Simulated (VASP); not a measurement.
# InP (I-4m2) in VASP: single point with PBE

Aim: the single point of InP with PBE.

Program: VASP 6.6.1. These are calculated values, not measurements. Logs are shortened: lines on timing, memory, paths and dates and some standing lists are left out, and cuts for length are marked.

### Step 1. The cell of the first run

The structure is tetragonal, space group I-4m2 (No. 119). The conventional cell has a = 4.214 Å, b = 4.214 Å, c = 5.871 Å, α = 90.00°, β = 90.00°, γ = 90.00°. In (site symmetry -4m2) has 4 P at 2.57 Å within 3.4 Å. Within 3.4 Å of P (site symmetry -4m2) lie 4 In at 2.57 Å.

### Step 2. Single point, PBE

The input, INCAR:

```
PREC = Accurate
ENCUT = 500
EDIFF = 1E-6
ISMEAR = 0
SIGMA = 0.05
LREAL = F
LASPH = T
NELM = 120
ALGO = Normal
ISIF = 2
LWAVE = F
LCHARG = F
GGA = PE
NBANDS = 16
GGA_COMPAT = F
```

The input, KPOINTS:

```
regular mesh
0
Gamma
  12 12 12
```

The input, POSCAR:

```
InP
1.0
    0.0000000000      2.9800342081      2.9353336950
    2.9800342081      0.0000000000      2.9353336950
    2.9800342081      2.9800342081      0.0000000000
In P
1 1
Direct
    0.0000000000      0.0000000000      0.0000000000
    0.7500000000      0.7500000000      0.7500000000
```

Potentials or basis: VASP PAW PBE potentials, release 64 (In_d, P).

The run is started by

```console
> cat potpaw_PBE.64/In_d/POTCAR potpaw_PBE.64/P/POTCAR > POTCAR
> mpirun -np 1 vasp_std > vasp.out
```

OUTCAR:

```text
PREC = Accurate
   ENCUT = 500
   EDIFF = 1E-6
   ISMEAR = 0
   LREAL = F
   LASPH = T
   NELM = 120
   ISIF = 2
   GGA = PE

 ion  position               nearest neighbor table
   1  0.000  0.000  0.000-   2 2.57   2 2.57   2 2.57   2 2.57
   2  0.750  0.750  0.750-   1 2.57   1 2.57   1 2.57   1 2.57

  LATTYP: Found a body centered tetragonal cell.
 ALAT       =     4.2144047934
 C/A-ratio  =     1.3930003589

  Lattice vectors:

 A1 = (   0.0000000000,  -2.9800342081,  -2.9353336950)
 A2 = (   0.0000000000,   2.9800342081,  -2.9353336950)
 A3 = (   2.9800342081,   0.0000000000,   2.9353336950)

Analysis of symmetry for initial positions (statically):
=====================================================================
 Subroutine PRICEL returns:
 Original cell was already a primitive cell.

 Routine SETGRP: Setting up the symmetry group for a
 body centered tetragonal supercell.

 Subroutine GETGRP returns: Found  8 space group operations
 (whereof  8 operations were pure point group operations)
 out of a pool of 16 trial point group operations.

The static configuration has the point symmetry D_2d.

Analysis of symmetry for dynamics (positions and initial velocities):
=====================================================================
 Subroutine PRICEL returns:
 Original cell was already a primitive cell.

 Routine SETGRP: Setting up the symmetry group for a
 body centered tetragonal supercell.

 Subroutine GETGRP returns: Found  8 space group operations
 (whereof  8 operations were pure point group operations)
 out of a pool of 16 trial point group operations.

The dynamic configuration has the point symmetry D_2d.

 Subroutine INISYM returns: Found  8 space group operations
 (whereof  8 operations are pure point group operations),
 and found     1 'primitive' translations

----------------------------------------------------------------------------------------

                                     Primitive cell

  volume of cell :      52.1351

  direct lattice vectors                    reciprocal lattice vectors
     0.000000000  2.980034208  2.935333695    -0.167783309  0.167783309  0.170338385
     2.980034208  0.000000000  2.935333695     0.167783309 -0.167783309  0.170338385
     2.980034208  2.980034208  0.000000000     0.167783309  0.167783309 -0.170338385

  length of vectors
     4.182916182  4.182916182  4.214404793     0.292091840  0.292091840  0.292091840

  position of ions in fractional coordinates (direct lattice)
     0.000000000  0.000000000  0.000000000
     0.750000000  0.750000000  0.750000000

  ion indices of the primitive-cell ions
   primitive index   ion index
                 1           1
                 2           2

----------------------------------------------------------------------------------------

 KPOINTS: regular mesh

Automatic generation of k-mesh.
 Grid dimensions read from file:
 generate k-points for:   12   12   12

 Generating k-lattice:

  Cartesian coordinates                     Fractional coordinates (reciprocal lattice)
    -0.013981942  0.013981942  0.014194865     0.083333333 -0.000000000  0.000000000
     0.013981942 -0.013981942  0.014194865    -0.000000000  0.083333333  0.000000000
     0.013981942  0.013981942 -0.014194865     0.000000000  0.000000000  0.083333333

  Length of vectors
     0.024340987  0.024340987  0.024340987

  Shift w.r.t. Gamma in fractional coordinates (k-lattice)
     0.000000000  0.000000000  0.000000000

 Subroutine IBZKPT returns following result:
 ===========================================

 Found    163 irreducible k-points:

 Following reciprocal coordinates:
            Coordinates               Weight
  0.000000  0.000000  0.000000      1.000000
  0.083333  0.000000  0.000000      8.000000
  0.166667  0.000000  0.000000      8.000000
  0.250000  0.000000  0.000000      8.000000
  0.333333  0.000000  0.000000      8.000000
  0.416667  0.000000  0.000000      8.000000
[... 16 lines left out ...]
  0.500000  0.166667  0.000000      8.000000
 -0.416667  0.166667  0.000000      8.000000
 [... further k-points ...]
   k-points           NKPTS =    163   k-points in BZ     NKDIM =    163   number of bands    NBANDS=     16
   number of dos      NEDOS =    301   number of ions     NIONS =      2
   total plane-waves  NPLWV =  32768
   dimension x,y,z NGX =    32 NGY =   32 NGZ =   32
   dimension x,y,z NGXF=    64 NGYF=   64 NGZF=   64
   ions per type =               1   1
   NGX,Y,Z   is equivalent  to a cutoff of  12.72, 12.72, 12.62 a.u.
   NGXF,Y,Z  is equivalent  to a cutoff of  25.44, 25.44, 25.25 a.u.
 SYSTEM =  unknown system
   PREC   = accura    normal or accurate (medium, high low for compatibility)
   ISTART =      0    job   : 0-new  1-cont  2-samecut
   ICHARG =      2    charge: 1-file 2-atom 10-const
   ISPIN  =      1    spin polarized calculation?
   LNONCOLLINEAR =      F non collinear calculations
   LSORBIT =      F    spin-orbit coupling
   LASPH  =      T    aspherical Exc in radial PAW
   ENCUT  =  500.0 eV  36.75 Ry    6.06 a.u.   7.63  7.63  7.68*2*pi/ulx,y,z
   NELM   =    120;   NELMIN=  2; NELMDL= -5     # of ELM steps
   EDIFF  = 0.1E-05   stopping-criterion for ELM
   LREAL  =      F    real-space projection
   EDIFFG = 0.1E-04   stopping-criterion for IOM
   NSW    =      0    number of steps for IOM
   IBRION =     -1    ionic relax: 0-MD 1-quasi-New 2-CG
   NFREE  =      0    steps in history (QN), initial steepest desc. (CG)
   ISIF   =      2    stress and relaxation
   ISYM   =      2    0-nonsym 1-usesym 2-fastsym
   POTIM  = 0.5000    time-step for ionic-motion
   TEBEG  =    0.0;   TEEND  =   0.0 temperature during run
   PSTRESS=    0.0 pullay stress
   NELECT =      18.0000    total number of electrons
   NUPDOWN=      -1.0000    fix difference up-down
   EMIN   =  10.00;   EMAX   =-10.00  energy-range for DOS
   EFERMI =   0.00;   METHOD = LEGACY
   ISMEAR =     0;   SIGMA  =   0.05  broadening in eV -4-tet -1-fermi 0-gaus
   EFERMI_NEDOS =   21; number of points for ismear=-14 and -15
   IALGO  =     38    algorithm
   IMIX   =      4    mixing-type and parameters
     AMIX     =   0.40;   BMIX     =  1.00
     AMIX_MAG =   1.60;   BMIX_MAG =  1.00
  volume/ion in A,a.u.               =      26.07       175.91
  Fermi-wavevector in a.u.,A,eV,Ry     =   1.148477  2.170307 17.946080  1.319000
  Thomas-Fermi vector in A             =   2.285152
   LORBIT       =      0    0 simple, 1 ext, 2 COOP (PROOUT), +10 PAW based schemes
   GGA     = PE    functional components
   LHFCALC =     F    Hartree Fock is set to
   AEXX    =    0.0000 exact exchange contribution
   IVDW    =     0    specifies the selected vdW correction
   LEPSILON=     F    determine dielectric tensor
   LRPA    =     F    only Hartree local field effects (RPA)
 non-spin polarized calculation
 Gauss-broadening in eV      SIGMA  =   0.05
  energy-cutoff  :      500.00
  volume of cell :       52.14
 maximum number of plane-waves:      1355
   NGX = 15   NGY = 15   NGZ = 15

 number of electron      18.0000007 magnetization

 Free energy of the ion-electron system (eV)
  ---------------------------------------------------
  ext. energy  EPLUGINS =         0.00000000
  ---------------------------------------------------
  free energy    TOTEN  =        -8.40530012 eV

  energy without entropy =       -8.40530012  energy(sigma->0) =       -8.40530012

 E-fermi :   5.0461     XC(G=0):  -9.1288

 val. band max:        4.8547750570   @ k =   0.0000   0.0000   0.0000
 cond. band min:       5.3292338215   @ k =   0.0000   0.0000   0.0000
 fundamental gap:      0.4744587645
 Fermi energy:         5.0461335678

 k-point     1 :       0.0000    0.0000    0.0000
  band No.  band energies     occupation
      1      -9.3108      2.00000
      2      -9.3108      2.00000
      3      -9.3044      2.00000
      4      -9.1747      2.00000
      5      -9.1723      2.00000
      6      -6.4715      2.00000
[... 8 lines left out ...]
     15      14.0908      0.00000
     16      14.3134      0.00000

 k-point     2 :       0.0833    0.0000    0.0000
  band No.  band energies     occupation
      1      -9.3167      2.00000
      2      -9.3077      2.00000
      3      -9.3028      2.00000
      4      -9.1748      2.00000
      5      -9.1722      2.00000
      6      -6.3959      2.00000
[... 8 lines left out ...]
     15      13.7418      0.00000
     16      13.9374      0.00000

 k-point     3 :       0.1667    0.0000    0.0000
  band No.  band energies     occupation
      1      -9.3361      2.00000
      2      -9.2996      2.00000
      3      -9.2954      2.00000
      4      -9.1747      2.00000
      5      -9.1714      2.00000
      6      -6.1758      2.00000
[... 8 lines left out ...]
     15      13.4602      0.00000
     16      14.1866      0.00000

 k-point     4 :       0.2500    0.0000    0.0000
  band No.  band energies     occupation
      1      -9.3623      2.00000
      2      -9.2899      2.00000
      3      -9.2860      2.00000
      4      -9.1731      2.00000
      5      -9.1690      2.00000
      6      -5.8331      2.00000
[... 8 lines left out ...]
     15      13.3865      0.00000
     16      13.8932      0.00000
[... 324 lines left out ...]
 k-point    22 :       0.4167    0.1667    0.0000
  band No.  band energies     occupation
      1      -9.4112      2.00000
      2      -9.2667      2.00000
      3      -9.2616      2.00000
      4      -9.1861      2.00000
      5      -9.1544      2.00000
      6      -5.0522      2.00000
[... 8 lines left out ...]
     15      15.3188      0.00000
     16      15.3952      0.00000

 k-point    23 :       0.5000    0.1667    0.0000
  band No.  band energies     occupation
      1      -9.4194      2.00000
      2      -9.2656      2.00000
      3      -9.2596      2.00000
      4      -9.1799      2.00000
      5      -9.1555      2.00000
      6      -4.7400      2.00000
[... 8 lines left out ...]
     15      15.4461      0.00000
     16      15.7196      0.00000

 k-point    24 :      -0.4167    0.1667    0.0000
  band No.  band energies     occupation
      1      -9.4184      2.00000
      2      -9.2661      2.00000
      3      -9.2612      2.00000
      4      -9.1738      2.00000
      5      -9.1607      2.00000
      6      -4.6954      2.00000
[... 8 lines left out ...]
     15      14.4437      0.00000
     16      15.5279      0.00000

 [... further k-points ...]
[... 5 lines left out ...]
  --------------------------------------------------------------------------------------
  -------------------------------------------------------------------------------------
  Total        0.2149587      0.2149587      0.4098645      0.0000000      0.0000000      0.0000000
  in kB        6.6059540      6.6059540     12.5956605      0.0000000      0.0000000      0.0000000
  external PRESSURE =       8.6025228 kB  Pullay stress =       0.0000000 kB

 VOLUME and BASIS-vectors are now :
 -----------------------------------------------------------------------------
  energy-cutoff  :      500.00
  volume of cell :       52.14
      direct lattice vectors                 reciprocal lattice vectors
     0.000000000  2.980034208  2.935333695    -0.167783309  0.167783309  0.170338385
     2.980034208  0.000000000  2.935333695     0.167783309 -0.167783309  0.170338385
     2.980034208  2.980034208  0.000000000     0.167783309  0.167783309 -0.170338385

 POSITION                                       TOTAL-FORCE (eV/Angst)
 -----------------------------------------------------------------------------------
      0.00000      0.00000      0.00000        -0.000000     -0.000000      0.000000
      4.47005      4.47005      4.40300         0.000000      0.000000      0.000000
 -----------------------------------------------------------------------------------
    total drift:                                0.000000      0.000000      0.000000

  FREE ENERGIE OF THE ION-ELECTRON SYSTEM (eV)
  ---------------------------------------------------
  free  energy   TOTEN  =        -8.4053001214 eV

  energy  without entropy=       -8.4053001214  energy(sigma->0) =       -8.40530012
```

Run time: 1.9 min. Hardware: 1 thread of AMD EPYC 7R13 (Zen 3), shared host; peak memory 0.23 GiB.

Results:

```
Free energy            : -8.4053 eV
Pressure               : 0.9 GPa
Band gap on the k mesh : 0.47 eV
```

Stress tensor (GPa, compression positive):
```
0.66 0.00 0.00
0.00 0.66 0.00
0.00 0.00 1.26
```

Levels at points of the mesh, in eV from the valence-band top:
```csv
k point,band 5,band 6,band 7,band 8,band 9,band 10,band 11,band 12,band 13,band 14
"(0.00, 0.00, 0.00)",-14.03,-11.33,-0.07,-0.07,0.00,0.47,4.03,4.06,4.06,8.37
"(0.50, 0.00, 0.00)",-14.01,-9.72,-5.59,-1.01,-0.92,1.37,4.71,4.82,6.98,9.27
"(0.50, 0.50, 0.00)",-13.99,-9.07,-5.58,-2.30,-2.30,1.73,2.13,9.04,9.31,9.31
"(0.50, 0.00, 0.50)",-14.00,-9.12,-5.67,-2.22,-2.22,1.80,2.27,8.90,9.27,9.35
```

Caveat: semilocal functionals underestimate gaps, and a narrow one can read as zero; spin-orbit coupling is left out, which moves the levels of the heavy elements. A hybrid or GW would open this gap; PBE tends to underestimate it.
